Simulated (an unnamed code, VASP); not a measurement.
GaN: VASP beside the unnamed code

```
CELL_PARAMETERS angstrom
3.06111 0.00000 0.00000
0.00000 4.32907 0.00000
0.00000 0.00000 3.20805
ATOMIC_POSITIONS crystal
Ga 0.00000 0.99576 0.00000
Ga 0.50000 0.49576 0.50000
N 0.50000 0.25424 0.00000
N 0.00000 0.75424 0.50000
```

Alike in both runs: task single point; functional LDA; k mesh 10 × 6 × 8; occupations gaussian, width 0.02 eV; no spin polarisation.

```csv
,VASP,unnamed code
version,VASP 6.6.1,unnamed code
potentials or method,"VASP PAW LDA potentials, release 64 (Ga_d, N), cutoff 600 eV","scalar-relativistic, plane waves, PAW"
valence electrons in the cell,36,36
```

```tsv
	VASP	unnamed code	unnamed code less VASP
gap on the k mesh at the Fermi level (eV)	2.04	2.03	-0.008
least direct gap on the mesh (eV)	2.04	2.03	-0.008
pressure (GPa)	9.8	8.5	-1.23
rms of the force components (eV/Å)	0.007	0.000	-0.0068
```

LDA's correlation is that of Perdew and Zunger in VASP and of Perdew and Wang (1992) in the unnamed code.

Cost of the runs:

|  | VASP | unnamed code |
| --- | --- | --- |
| wall time | not given | 2.6 s |
| run on | 1 core | 4 threads |
| processor | Intel Xeon Platinum 8488C (Sapphire Rapids) | Intel Xeon Platinum 8488C (Sapphire Rapids) |
| launch command | `mpirun -np 1 vasp_std > vasp.out` | `dft run input.yaml --threads 4 --pin off --max-ram 10240MiB --backend cpu --events-out ev --progress --plain --runs-dir out` |

Each run was timed once on a shared host, so it is rough. A run may also have computed things that aren't shown. The unnamed code was a development build.
